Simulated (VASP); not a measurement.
Runs of VASP 6.6.1 on Al36H2N36O. The cell holds a slab with vacuum, 75 atoms: a = 9.336 Å, b = 9.964 Å, c = 21.788 Å, α = 90.00°, β = 90.00°, γ = 90.00°. 

```tsv
level	gap on the mesh (eV)	largest force (eV/Å)
RPBE	(a)	2.43
PBE+D3(BJ)	1.53	2.60
PBE+D4	1.53	2.61
revPBE+D3(BJ)	1.56	2.62
```

Alike in all rows: task single point; potentials or basis VASP PAW PBE potentials, release 64 (Al, N, O, H); no spin polarisation; cell as given; k mesh 1 × 1 × 1; cutoff (eV) 520; smearing gaussian 0.03 eV.

Q: Estimate the missing entries.

A: (a) 1.55.

Caveats: all runs use coarse meshes; there is no dipole correction, which matters where the two faces differ; the PAW data sets were made with another functional, which shifts forces and pressure a little (at least some runs).

A k mesh can miss the band edges.

Timing: 4 timed runs behind this (inputs of 75 atoms) took 29 to 31 min of wall time each, on one MPI rank of virtual AMD Turin. The hosts were shared with other jobs.
